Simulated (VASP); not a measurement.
# VH2 (Fm-3m) in VASP: single point with LDA

Aim: the single point of VH2 with LDA.

Program: VASP 6.6.1. These are calculated values, not measurements. Logs are shortened: lines on timing, memory, paths and dates and some standing lists are left out, and cuts for length are marked.

**1. The cell of the first run**

The structure is cubic, space group Fm-3m (No. 225). Conventional cell: a = 4.133 Å, b = 4.133 Å, c = 4.133 Å, α = 90.00°, β = 90.00°, γ = 90.00°. Within 2.4 Å of V (site symmetry m-3m) lie 8 H at 1.79 Å. H (site symmetry -43m) has 4 V at 1.79 Å and 6 H at 2.07 Å within 2.4 Å.

**2. Single point, LDA, collinear spin, ferromagnetic start**

INCAR

```
SYSTEM = VH2
PREC     = Accurate       ! precision mode
ENCUT    = 500            ! plane-wave cutoff, eV
EDIFF    = 1E-6           ! SCF threshold, eV
ISMEAR   = -1             ! smearing method
SIGMA    = 0.05           ! smearing width, eV
LREAL    = .False.        ! projectors in reciprocal space
LASPH    = .True.         ! aspherical terms in the spheres
NELM     = 200            ! most SCF steps
ALGO     = Normal         ! electronic algorithm
ISIF     = 2              ! what is computed and relaxed
LWAVE    = .False.        ! write WAVECAR
LCHARG   = .True.         ! write CHGCAR
ISPIN    = 2              ! spin polarisation
MAGMOM   = 1.5 0 0        ! initial moments
LORBIT   = 11             ! projections on sites
LMAXMIX  = 4              ! l up to which the mixer works
GGA      = CA             ! functional
LELF     = .True.         ! ELF
LVHAR    = .True.       
NBANDS   = 18             ! bands
GGA_COMPAT= .False.
```

KPOINTS

```
regular mesh
0
Gamma
  7 7 7
  0 0 0
```

POSCAR

```
VH2
1.0
    0.0000000000      2.0666516393      2.0666516393
    2.0666516393      0.0000000000      2.0666516393
    2.0666516393      2.0666516393      0.0000000000
V H
1 2
Direct
    0.0000000000      0.0000000000      0.0000000000
    0.2500000000      0.2500000000      0.2500000000
    0.7500000000      0.7500000000      0.7500000000
```

Potentials or basis: VASP PAW LDA potentials, release 64 (V_sv, H).

Run with:

```console
$ cat potpaw_LDA.64/V_sv/POTCAR potpaw_LDA.64/H/POTCAR > POTCAR
$ mpirun -np 1 vasp_std > vasp.out
```

OUTCAR:

```text
SYSTEM = VH2
   PREC = Accurate
   ENCUT = 500
   EDIFF = 1E-6
   ISMEAR = -1
   LREAL = .False.
   LASPH = .True.
   NELM = 200
   ISIF = 2
   ISPIN = 2
   LORBIT = 11
   GGA = CA

 ion  position               nearest neighbor table
   1  0.000  0.000  0.000-   3 1.79   3 1.79   3 1.79   2 1.79   3 1.79   2 1.79   2 1.79   2 1.79

   2  0.250  0.250  0.250-   1 1.79   1 1.79   1 1.79   1 1.79
   3  0.750  0.750  0.750-   1 1.79   1 1.79   1 1.79   1 1.79

  LATTYP: Found a face centered cubic cell.
 ALAT       =     4.1333032786

  Lattice vectors:

 A1 = (   0.0000000000,   2.0666516393,   2.0666516393)
 A2 = (   2.0666516393,   0.0000000000,   2.0666516393)
 A3 = (   2.0666516393,   2.0666516393,   0.0000000000)

Analysis of symmetry for initial positions (statically):
=====================================================================
 Subroutine PRICEL returns:
 Original cell was already a primitive cell.

 Routine SETGRP: Setting up the symmetry group for a
 face centered cubic supercell.

 Subroutine GETGRP returns: Found 48 space group operations
 (whereof 48 operations were pure point group operations)
 out of a pool of 48 trial point group operations.

The static configuration has the point symmetry O_h .

Analysis of symmetry for dynamics (positions and initial velocities):
=====================================================================
 Subroutine PRICEL returns:
 Original cell was already a primitive cell.

 Routine SETGRP: Setting up the symmetry group for a
 face centered cubic supercell.

 Subroutine GETGRP returns: Found 48 space group operations
 (whereof 48 operations were pure point group operations)
 out of a pool of 48 trial point group operations.

The dynamic configuration has the point symmetry O_h .

Analysis of structural, dynamic, and magnetic symmetry:
=====================================================================
 Subroutine PRICEL returns:
 Original cell was already a primitive cell.

 Routine SETGRP: Setting up the symmetry group for a
 face centered cubic supercell.

 Subroutine GETGRP returns: Found 48 space group operations
 (whereof 48 operations were pure point group operations)
 out of a pool of 48 trial point group operations.

The overall configuration has the point symmetry O_h .

 Subroutine INISYM returns: Found 48 space group operations
 (whereof 48 operations are pure point group operations),
 and found     1 'primitive' translations

----------------------------------------------------------------------------------------

                                     Primitive cell

  volume of cell :      17.6535

  direct lattice vectors                    reciprocal lattice vectors
     0.000000000  2.066651639  2.066651639    -0.241937243  0.241937243  0.241937243
     2.066651639  0.000000000  2.066651639     0.241937243 -0.241937243  0.241937243
     2.066651639  2.066651639  0.000000000     0.241937243  0.241937243 -0.241937243

  length of vectors
     2.922686777  2.922686777  2.922686777     0.419047597  0.419047597  0.419047597

  position of ions in fractional coordinates (direct lattice)
     0.000000000  0.000000000  0.000000000
     0.250000000  0.250000000  0.250000000
     0.750000000  0.750000000  0.750000000

  ion indices of the primitive-cell ions
   primitive index   ion index
                 1           1
                 2           2
                 3           3

----------------------------------------------------------------------------------------

 KPOINTS: regular mesh

Automatic generation of k-mesh.
 Grid dimensions read from file:
 generate k-points for:    7    7    7

 Generating k-lattice:

  Cartesian coordinates                     Fractional coordinates (reciprocal lattice)
    -0.034562463  0.034562463  0.034562463     0.142857143  0.000000000  0.000000000
     0.034562463 -0.034562463  0.034562463     0.000000000  0.142857143  0.000000000
     0.034562463  0.034562463 -0.034562463     0.000000000  0.000000000  0.142857143

  Length of vectors
     0.059863942  0.059863942  0.059863942

  Shift w.r.t. Gamma in fractional coordinates (k-lattice)
     0.000000000  0.000000000  0.000000000

 Subroutine IBZKPT returns following result:
 ===========================================

 Found     20 irreducible k-points:

 Following reciprocal coordinates:
            Coordinates               Weight
  0.000000  0.000000  0.000000      1.000000
  0.142857  0.000000  0.000000      8.000000
  0.285714  0.000000  0.000000      8.000000
  0.428571  0.000000  0.000000      8.000000
  0.142857  0.142857  0.000000      6.000000
  0.285714  0.142857  0.000000     24.000000
[... 12 lines left out ...]
 -0.428571  0.428571  0.142857     24.000000
 -0.285714  0.428571  0.142857     24.000000
   k-points           NKPTS =     20   k-points in BZ     NKDIM =     20   number of bands    NBANDS=     18
   number of dos      NEDOS =    301   number of ions     NIONS =      3
   total plane-waves  NPLWV =  13824
   dimension x,y,z NGX =    24 NGY =   24 NGZ =   24
   dimension x,y,z NGXF=    48 NGYF=   48 NGZF=   48
   ions per type =               1   2
   NGX,Y,Z   is equivalent  to a cutoff of  13.65, 13.65, 13.65 a.u.
   NGXF,Y,Z  is equivalent  to a cutoff of  27.30, 27.30, 27.30 a.u.
 SYSTEM =  VH2
   PREC   = accura    normal or accurate (medium, high low for compatibility)
   ISTART =      0    job   : 0-new  1-cont  2-samecut
   ICHARG =      2    charge: 1-file 2-atom 10-const
   ISPIN  =      2    spin polarized calculation?
   LNONCOLLINEAR =      F non collinear calculations
   LSORBIT =      F    spin-orbit coupling
   LASPH  =      T    aspherical Exc in radial PAW
   ENCUT  =  500.0 eV  36.75 Ry    6.06 a.u.   5.33  5.33  5.33*2*pi/ulx,y,z
   NELM   =    200;   NELMIN=  2; NELMDL= -5     # of ELM steps
   EDIFF  = 0.1E-05   stopping-criterion for ELM
   LREAL  =      F    real-space projection
   EDIFFG = 0.1E-04   stopping-criterion for IOM
   NSW    =      0    number of steps for IOM
   IBRION =     -1    ionic relax: 0-MD 1-quasi-New 2-CG
   NFREE  =      0    steps in history (QN), initial steepest desc. (CG)
   ISIF   =      2    stress and relaxation
   ISYM   =      2    0-nonsym 1-usesym 2-fastsym
   POTIM  = 0.5000    time-step for ionic-motion
   TEBEG  =    0.0;   TEEND  =   0.0 temperature during run
   PSTRESS=    0.0 pullay stress
   NELECT =      15.0000    total number of electrons
   NUPDOWN=      -1.0000    fix difference up-down
   EMIN   =  10.00;   EMAX   =-10.00  energy-range for DOS
   EFERMI =   0.00;   METHOD = LEGACY
   ISMEAR =    -1;   SIGMA  =   0.05  broadening in eV -4-tet -1-fermi 0-gaus
   EFERMI_NEDOS =   21; number of points for ismear=-14 and -15
   IALGO  =     38    algorithm
   IMIX   =      4    mixing-type and parameters
     AMIX     =   0.40;   BMIX     =  1.00
     AMIX_MAG =   1.60;   BMIX_MAG =  1.00
  volume/ion in A,a.u.               =       5.88        39.71
  Fermi-wavevector in a.u.,A,eV,Ry     =   1.550582  2.930174 32.712535  2.404303
  Thomas-Fermi vector in A             =   2.655224
   LORBIT       =     11    0 simple, 1 ext, 2 COOP (PROOUT), +10 PAW based schemes
   GGA     = CA    functional components
   LHFCALC =     F    Hartree Fock is set to
   AEXX    =    0.0000 exact exchange contribution
   IVDW    =     0    specifies the selected vdW correction
   LEPSILON=     F    determine dielectric tensor
   LRPA    =     F    only Hartree local field effects (RPA)
 spin polarized calculation
  energy-cutoff  :      500.00
  volume of cell :       17.65
 maximum number of plane-waves:       459
 NGX is ok and might be reduce to    24

 number of electron      15.0000003 magnetization      -0.0000245

 number of electron      15.0000003 magnetization       0.0000845

 Free energy of the ion-electron system (eV)
  ---------------------------------------------------
  ext. energy  EPLUGINS =         0.00000000
  ---------------------------------------------------
  free energy    TOTEN  =       -17.88932960 eV

  energy without entropy =      -17.87651986  energy(sigma->0) =      -17.88292473

 E-fermi :   9.0227     XC(G=0): -12.9220

 val. band max:        8.9980975368   @ k =  -0.4286   0.2857   0.1429
 cond. band min:       9.1372969832   @ k =  -0.2857   0.2857   0.0000
 fundamental gap:      0.1391994464
 Fermi energy:         9.0226527451

 spin component 1

 k-point     1 :       0.0000    0.0000    0.0000
  band No.  band energies     occupation
      1     -54.7845      1.00000
      2     -28.8483      1.00000
      3     -28.8483      1.00000
      4     -28.8483      1.00000
      5      -2.8571      1.00000
      6       7.8609      1.00000
[... 10 lines left out ...]
     17      29.6833      0.00000
     18      29.6833      0.00000
[... 379 lines left out ...]
 k-point    20 :      -0.2857    0.4286    0.1429
  band No.  band energies     occupation
      1     -54.6836      1.00000
      2     -29.1861      1.00000
      3     -29.1491      1.00000
      4     -28.9920      1.00000
      5       2.4165      1.00000
      6       2.8748      1.00000
[... 10 lines left out ...]
     17      35.2267      0.00000
     18      36.5890      0.00000
 Fermi energy:         9.0226527451

 spin component 2

 k-point     1 :       0.0000    0.0000    0.0000
  band No.  band energies     occupation
      1     -54.7845      1.00000
      2     -28.8483      1.00000
      3     -28.8483      1.00000
      4     -28.8483      1.00000
      5      -2.8571      1.00000
      6       7.8610      1.00000
[... 10 lines left out ...]
     17      29.6834      0.00000
     18      29.6834      0.00000
[... 379 lines left out ...]
 k-point    20 :      -0.2857    0.4286    0.1429
  band No.  band energies     occupation
      1     -54.6836      1.00000
      2     -29.1861      1.00000
      3     -29.1491      1.00000
      4     -28.9920      1.00000
      5       2.4166      1.00000
      6       2.8749      1.00000
[... 10 lines left out ...]
     17      35.2268      0.00000
     18      36.5891      0.00000

------------------------ aborting loop because EDIFF is reached ----------------------------------------

  FORCE on cell =-STRESS in cart. coord.  units (eV):
  Direction    XX          YY          ZZ          XY          YZ          ZX
  --------------------------------------------------------------------------------------
  -------------------------------------------------------------------------------------
  Total        0.0272034      0.0272034      0.0272034     -0.0000000      0.0000000      0.0000000
  in kB        2.4688951      2.4688951      2.4688951     -0.0000000      0.0000000      0.0000000
  external PRESSURE =       2.4688951 kB  Pullay stress =       0.0000000 kB

 VOLUME and BASIS-vectors are now :
 -----------------------------------------------------------------------------
  energy-cutoff  :      500.00
  volume of cell :       17.65
      direct lattice vectors                 reciprocal lattice vectors
     0.000000000  2.066651639  2.066651639    -0.241937243  0.241937243  0.241937243
     2.066651639  0.000000000  2.066651639     0.241937243 -0.241937243  0.241937243
     2.066651639  2.066651639  0.000000000     0.241937243  0.241937243 -0.241937243

 POSITION                                       TOTAL-FORCE (eV/Angst)
 -----------------------------------------------------------------------------------
      0.00000      0.00000      0.00000         0.000000     -0.000000      0.000000
      1.03333      1.03333      1.03333         0.000000      0.000000      0.000000
      3.09998      3.09998      3.09998        -0.000000     -0.000000     -0.000000
 -----------------------------------------------------------------------------------
    total drift:                               -0.000000      0.000000      0.000000

  FREE ENERGIE OF THE ION-ELECTRON SYSTEM (eV)
  ---------------------------------------------------
  free  energy   TOTEN  =       -17.8893295966 eV

  energy  without entropy=      -17.8765198608  energy(sigma->0) =      -17.88292473

 total charge

# of ion       s       p       d       tot
------------------------------------------
    1        2.235   6.257   3.280  11.773
    2        0.582   0.032   0.000   0.614
    3        0.582   0.032   0.000   0.614
--------------------------------------------------
tot          3.399   6.321   3.280  13.000

 magnetization (x)

# of ion       s       p       d       tot
------------------------------------------
    1        0.000   0.000   0.000   0.000
    2       -0.000   0.000   0.000  -0.000
    3       -0.000   0.000   0.000  -0.000
--------------------------------------------------
tot         -0.000   0.000   0.000   0.000
```

Run time: 12 s. Hardware: 1 thread of Intel Xeon 8481C, shared host; peak memory 0.14 GiB.

What came out:

| Item | Value |
| --- | --- |
| Free energy | -17.8893 eV |
| Pressure | 0.2 GPa |
| Net moment | 0.00 μB per cell |
| Valence electrons inside the program's atomic spheres | V 11.77; H 0.61 |

Caveat: the k points lie up to 0.38 Å⁻¹ apart; the moments typed at the start vanished in this run.
